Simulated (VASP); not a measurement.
Runs of VASP 6.6.1 on Cu. The structure is that of space group Fm-3m (No. 225), or close to it. The cells are those of the table. 

| task | cell | cutoff (eV) | gap on the mesh (eV) | pressure (GPa) |
| --- | --- | --- | --- | --- |
| single point | a = 2.543, b = 2.543, c = 2.531 Å, angles 60.2, 60.2, 59.7°, 1 atom | 600 | none | -3.1 |
| single point | a = 2.569 Å, angles 59.3°, 1 atom | 600 | none | (a) |
| electric field gradients | a = 2.531, b = 2.531, c = 2.556 Å, angles 59.7, 59.7, 60.7°, 1 atom | 520 | none | -3.1 |
| electric field gradients | a = 2.531 Å, angles 61.3°, 1 atom | 520 | none | -5.7 |
| electric field gradients | a = 2.569, b = 2.569, c = 2.556 Å, angles 60.2, 60.2, 59.7°, 1 atom | 520 | none | -7.3 |

Alike in all rows: level PBEsol; potentials or basis VASP PAW PBE potentials, release 64 (Cu); no spin polarisation; k mesh 17 × 17 × 17; smearing fermi-dirac 0.03 eV.

Fill in the values left out.

(a) -5.9.

Caveats: the cell stands under tension; the PAW data sets were made with another functional, which shifts forces and pressure a little.

A gap of «none» marks levels without a gap at the run's occupations.

Time and hardware: 5 timed runs behind this took 21 to 89 s of wall time each (median 63 s), on one MPI rank of various AMD EPYC and Intel Xeon processors. Launch command: `mpirun -np 1 vasp_std > vasp.out`. The hosts were shared, so the times are rough.
